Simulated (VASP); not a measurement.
# SiNi3 (Fm-3m) in VASP: relaxation of cell and atoms with PBE

Aim: the relaxation of cell and atoms of SiNi3 with PBE.

All numbers are computed with VASP 6.6.1; they aren't measurements. Logs are shortened: lines on timing, memory, paths and dates and some standing lists are left out, and cuts for length are marked.

## 1. The cell of the first run

The structure is cubic, space group Fm-3m (No. 225). Conventional cell: a = 5.582 Å, b = 5.582 Å, c = 5.582 Å, α = 90.00°, β = 90.00°, γ = 90.00°. Within 3.2 Å of Si (site symmetry m-3m) lie 14 Ni at 2.42 to 2.79 Å. Within 3.2 Å of Ni (site symmetry m-3m) lie 8 Ni at 2.42 Å and 6 Si at 2.79 Å. Within 3.2 Å of Ni (site symmetry -43m) lie 4 Si at 2.42 Å and 10 Ni at 2.42 to 2.79 Å.

## 2. Relaxation of cell and atoms, PBE

Contents of INCAR:

```
PREC     = Accurate       # precision mode
ENCUT    = 600            # plane-wave cutoff, eV
EDIFF    = 1E-7           # SCF threshold, eV
ISMEAR   = 0              # smearing method
SIGMA    = 0.1            # smearing width, eV
LREAL    = False          # projectors in reciprocal space
LASPH    = True           # aspherical terms in the spheres
NELM     = 60             # most SCF steps
ALGO     = Fast           # electronic algorithm
ISIF     = 3              # what is computed and relaxed
LWAVE    = False          # write WAVECAR
LCHARG   = False          # write CHGCAR
GGA      = PE             # functional
IBRION   = 2              # ionic algorithm
NSW      = 100            # ionic steps
EDIFFG   = -0.01          # ionic threshold
```

Contents of KPOINTS:

```
Automatic mesh
0
Gamma
  14 14 14
```

Contents of POSCAR:

```
SiNi3
1.0
    0.0000000000      2.7912130625      2.7912130625
    2.7912130625      0.0000000000      2.7912130625
    2.7912130625      2.7912130625      0.0000000000
Si Ni
1 3
Direct
    0.0000000000      0.0000000000      0.0000000000
    0.5000000000      0.5000000000      0.5000000000
    0.2500000000      0.2500000000      0.2500000000
    0.7500000000      0.7500000000      0.7500000000
```

Potentials or basis: VASP PAW PBE potentials, release 64 (Si, Ni).

Command:

```sh
$ cat potpaw_PBE.64/Si/POTCAR potpaw_PBE.64/Ni/POTCAR > POTCAR
$ mpirun -np 1 vasp_std > vasp.out
```

OUTCAR:

```text
PREC = Accurate
   ENCUT = 600
   EDIFF = 1E-7
   ISMEAR = 0
   LREAL = False
   LASPH = True
   NELM = 60
   ISIF = 3
   GGA = PE
   IBRION = 2
   NSW = 100
   EDIFFG = -0.01

 ion  position               nearest neighbor table
   1  0.000  0.000  0.000-   3 2.42   4 2.42   4 2.42   4 2.42   4 2.42   3 2.42   3 2.42   3 2.42
                             2 2.79   2 2.79   2 2.79   2 2.79   2 2.79   2 2.79
   2  0.500  0.500  0.500-   3 2.42   4 2.42   3 2.42   3 2.42   3 2.42   4 2.42   4 2.42   4 2.42
                             1 2.79   1 2.79   1 2.79   1 2.79   1 2.79   1 2.79
   3  0.250  0.250  0.250-   1 2.42   2 2.42   1 2.42   1 2.42   1 2.42   2 2.42   2 2.42   2 2.42
                             4 2.79   4 2.79   4 2.79   4 2.79   4 2.79   4 2.79
   4  0.750  0.750  0.750-   1 2.42   2 2.42   2 2.42   2 2.42   2 2.42   1 2.42   1 2.42   1 2.42
                             3 2.79   3 2.79   3 2.79   3 2.79   3 2.79   3 2.79

  LATTYP: Found a face centered cubic cell.
 ALAT       =     5.5824261250

  Lattice vectors:

 A1 = (   0.0000000000,   2.7912130625,   2.7912130625)
 A2 = (   2.7912130625,   0.0000000000,   2.7912130625)
 A3 = (   2.7912130625,   2.7912130625,   0.0000000000)

Analysis of symmetry for initial positions (statically):
=====================================================================
 Subroutine PRICEL returns:
 Original cell was already a primitive cell.

 Routine SETGRP: Setting up the symmetry group for a
 face centered cubic supercell.

 Subroutine GETGRP returns: Found 48 space group operations
 (whereof 48 operations were pure point group operations)
 out of a pool of 48 trial point group operations.

The static configuration has the point symmetry O_h .

Analysis of symmetry for dynamics (positions and initial velocities):
=====================================================================
 Subroutine PRICEL returns:
 Original cell was already a primitive cell.

 Routine SETGRP: Setting up the symmetry group for a
 face centered cubic supercell.

 Subroutine GETGRP returns: Found 48 space group operations
 (whereof 48 operations were pure point group operations)
 out of a pool of 48 trial point group operations.

The dynamic configuration has the point symmetry O_h .

 Subroutine INISYM returns: Found 48 space group operations
 (whereof 48 operations are pure point group operations),
 and found     1 'primitive' translations

----------------------------------------------------------------------------------------

                                     Primitive cell

  volume of cell :      43.4920

  direct lattice vectors                    reciprocal lattice vectors
     0.000000000  2.791213062  2.791213062    -0.179133584  0.179133584  0.179133584
     2.791213062  0.000000000  2.791213062     0.179133584 -0.179133584  0.179133584
     2.791213062  2.791213062  0.000000000     0.179133584  0.179133584 -0.179133584

  length of vectors
     3.947371368  3.947371368  3.947371368     0.310268469  0.310268469  0.310268469

  position of ions in fractional coordinates (direct lattice)
     0.000000000  0.000000000  0.000000000
     0.500000000  0.500000000  0.500000000
     0.250000000  0.250000000  0.250000000
     0.750000000  0.750000000  0.750000000

  ion indices of the primitive-cell ions
   primitive index   ion index
                 1           1
                 2           2
                 3           3
                 4           4

----------------------------------------------------------------------------------------

 KPOINTS: Automatic mesh

Automatic generation of k-mesh.
 Grid dimensions read from file:
 generate k-points for:   14   14   14

 Generating k-lattice:

  Cartesian coordinates                     Fractional coordinates (reciprocal lattice)
    -0.012795256  0.012795256  0.012795256     0.071428571  0.000000000  0.000000000
     0.012795256 -0.012795256  0.012795256     0.000000000  0.071428571  0.000000000
     0.012795256  0.012795256 -0.012795256     0.000000000  0.000000000  0.071428571

  Length of vectors
     0.022162034  0.022162034  0.022162034

  Shift w.r.t. Gamma in fractional coordinates (k-lattice)
     0.000000000  0.000000000  0.000000000

 Subroutine IBZKPT returns following result:
 ===========================================

 Found    104 irreducible k-points:

 Following reciprocal coordinates:
            Coordinates               Weight
  0.000000  0.000000  0.000000      1.000000
  0.071429  0.000000  0.000000      8.000000
  0.142857  0.000000  0.000000      8.000000
  0.214286  0.000000  0.000000      8.000000
  0.285714  0.000000  0.000000      8.000000
  0.357143  0.000000  0.000000      8.000000
[... 16 lines left out ...]
  0.214286  0.142857  0.000000     24.000000
  0.285714  0.142857  0.000000     24.000000
 [... further k-points ...]
   k-points           NKPTS =    104   k-points in BZ     NKDIM =    104   number of bands    NBANDS=     21
   number of dos      NEDOS =    301   number of ions     NIONS =      4
   total plane-waves  NPLWV =  32768
   dimension x,y,z NGX =    32 NGY =   32 NGZ =   32
   dimension x,y,z NGXF=    64 NGYF=   64 NGZF=   64
   ions per type =               1   3
   NGX,Y,Z   is equivalent  to a cutoff of  13.48, 13.48, 13.48 a.u.
   NGXF,Y,Z  is equivalent  to a cutoff of  26.95, 26.95, 26.95 a.u.
 SYSTEM =  unknown system
   PREC   = accura    normal or accurate (medium, high low for compatibility)
   ISTART =      0    job   : 0-new  1-cont  2-samecut
   ICHARG =      2    charge: 1-file 2-atom 10-const
   ISPIN  =      1    spin polarized calculation?
   LNONCOLLINEAR =      F non collinear calculations
   LSORBIT =      F    spin-orbit coupling
   LASPH  =      T    aspherical Exc in radial PAW
   ENCUT  =  600.0 eV  44.10 Ry    6.64 a.u.   7.88  7.88  7.88*2*pi/ulx,y,z
   NELM   =     60;   NELMIN=  2; NELMDL= -5     # of ELM steps
   EDIFF  = 0.1E-06   stopping-criterion for ELM
   LREAL  =      F    real-space projection
   EDIFFG = -.1E-01   stopping-criterion for IOM
   NSW    =    100    number of steps for IOM
   IBRION =      2    ionic relax: 0-MD 1-quasi-New 2-CG
   NFREE  =      1    steps in history (QN), initial steepest desc. (CG)
   ISIF   =      3    stress and relaxation
   ISYM   =      2    0-nonsym 1-usesym 2-fastsym
   POTIM  = 0.5000    time-step for ionic-motion
   TEBEG  =    0.0;   TEEND  =   0.0 temperature during run
   PSTRESS=    0.0 pullay stress
   NELECT =      34.0000    total number of electrons
   NUPDOWN=      -1.0000    fix difference up-down
   EMIN   =  10.00;   EMAX   =-10.00  energy-range for DOS
   EFERMI =   0.00;   METHOD = LEGACY
   ISMEAR =     0;   SIGMA  =   0.10  broadening in eV -4-tet -1-fermi 0-gaus
   EFERMI_NEDOS =   21; number of points for ismear=-14 and -15
   IALGO  =     68    algorithm
   IMIX   =      4    mixing-type and parameters
     AMIX     =   0.40;   BMIX     =  1.00
     AMIX_MAG =   1.60;   BMIX_MAG =  1.00
  volume/ion in A,a.u.               =      10.87        73.37
  Fermi-wavevector in a.u.,A,eV,Ry     =   1.508105  2.849905 30.944814  2.274380
  Thomas-Fermi vector in A             =   2.618603
   LORBIT       =      0    0 simple, 1 ext, 2 COOP (PROOUT), +10 PAW based schemes
   GGA     = PE    functional components
   LHFCALC =     F    Hartree Fock is set to
   AEXX    =    0.0000 exact exchange contribution
   IVDW    =     0    specifies the selected vdW correction
   LEPSILON=     F    determine dielectric tensor
   LRPA    =     F    only Hartree local field effects (RPA)
 conjugate gradient relaxation of ions
 non-spin polarized calculation
 RMM-DIIS sequential band-by-band and
 Gauss-broadening in eV      SIGMA  =   0.10
  energy-cutoff  :      600.00
  volume of cell :       43.49
 maximum number of plane-waves:      1468
   NGX = 15   NGY = 15   NGZ = 15

--------------------------------------- Ionic step        1  -------------------------------------------

 number of electron      34.0000012 magnetization

 Free energy of the ion-electron system (eV)
  ---------------------------------------------------
  ext. energy  EPLUGINS =         0.00000000
  ---------------------------------------------------
  free energy    TOTEN  =       -23.36503159 eV

  energy without entropy =      -23.35106481  energy(sigma->0) =      -23.35804820

------------------------ aborting loop because EDIFF is reached ----------------------------------------

  FORCE on cell =-STRESS in cart. coord.  units (eV):
  Direction    XX          YY          ZZ          XY          YZ          ZX
  --------------------------------------------------------------------------------------
  -------------------------------------------------------------------------------------
  Total       -0.0483155     -0.0483155     -0.0483155      0.0000000      0.0000000     -0.0000000
  in kB       -1.7798693     -1.7798693     -1.7798693      0.0000000      0.0000000     -0.0000000
  external PRESSURE =      -1.7798693 kB  Pullay stress =       0.0000000 kB
[... 61 lines left out ...]
  energy  without entropy=      -23.3511182094  energy(sigma->0) =      -23.35808895

--------------------------------------- Ionic step        3  -------------------------------------------

 number of electron      34.0000010 magnetization

 Free energy of the ion-electron system (eV)
  ---------------------------------------------------
  ext. energy  EPLUGINS =         0.00000000
  ---------------------------------------------------
  free energy    TOTEN  =       -23.36506920 eV

  energy without entropy =      -23.35112018  energy(sigma->0) =      -23.35809469

 E-fermi :  10.6882     XC(G=0): -13.0437

 val. band max:       10.6871030331   @ k =   0.5000   0.3571   0.1429
 cond. band min:      10.6963160073   @ k =   0.5000   0.2857   0.1429
 fundamental gap:      0.0092129742
 Fermi energy:        10.6882410069

 k-point     1 :       0.0000    0.0000    0.0000
  band No.  band energies     occupation
      1      -1.1749      2.00000
      2       6.4152      2.00000
      3       6.4152      2.00000
      4       6.4152      2.00000
      5       6.8076      2.00000
      6       6.8076      2.00000
[... 550 lines left out ...]
      5       7.2913      2.00000
      6       7.3052      2.00000
[... 13 lines left out ...]
     20      14.8192      0.00000
     21      16.0981      0.00000

 [... further k-points ...]

------------------------ aborting loop because EDIFF is reached ----------------------------------------

  FORCE on cell =-STRESS in cart. coord.  units (eV):
  Direction    XX          YY          ZZ          XY          YZ          ZX
  --------------------------------------------------------------------------------------
  -------------------------------------------------------------------------------------
  Total        0.0069219      0.0069219      0.0069219      0.0000000      0.0000000      0.0000000
  in kB        0.2553078      0.2553078      0.2553078      0.0000000      0.0000000      0.0000000
  external PRESSURE =       0.2553078 kB  Pullay stress =       0.0000000 kB
[... 19 lines left out ...]
  FREE ENERGIE OF THE ION-ELECTRON SYSTEM (eV)
  ---------------------------------------------------
  free  energy   TOTEN  =       -23.3650692044 eV

  energy  without entropy=      -23.3511201787  energy(sigma->0) =      -23.35809469

 reached required accuracy - stopping structural energy minimisation
```

Run time: 2.3 min. Hardware: 1 thread of AMD EPYC 9R45 (Zen 5), shared host; peak memory 0.22 GiB.

What came out:

| Item | Value |
| --- | --- |
| Free energy | -23.3651 eV |
| Relaxed volume | 10.86 Å³/atom |
| Relaxed cell | a = 3.946 Å, b = 3.946 Å, c = 3.946 Å, α = 60.00°, β = 60.00°, γ = 60.00° |
| Space group after relaxing (to 0.1 Å) | Fm-3m (No. 225) |
| Energy gained by relaxing | 0.0 meV/atom |
| Ionic steps | 3 |
| Pressure after relaxing | 0.0 GPa |
| Band gap on the k mesh | zero (bands 17 and 18 overlap by 3.99 eV) |

Final structure:
```cif
data_structure
_symmetry_space_group_name_H-M 'P 1'
_symmetry_Int_Tables_number 1
_cell_length_a 3.9457
_cell_length_b 3.9457
_cell_length_c 3.9457
_cell_angle_alpha 60.000
_cell_angle_beta 60.000
_cell_angle_gamma 60.000
_cell_volume 43.44
loop_
_atom_site_label
_atom_site_type_symbol
_atom_site_fract_x
_atom_site_fract_y
_atom_site_fract_z
_atom_site_occupancy
Si1 Si 0.00000 0.00000 0.00000 1
Ni1 Ni 0.50000 0.50000 0.50000 1
Ni2 Ni 0.25000 0.25000 0.25000 1
Ni3 Ni 0.75000 0.75000 0.75000 1
```
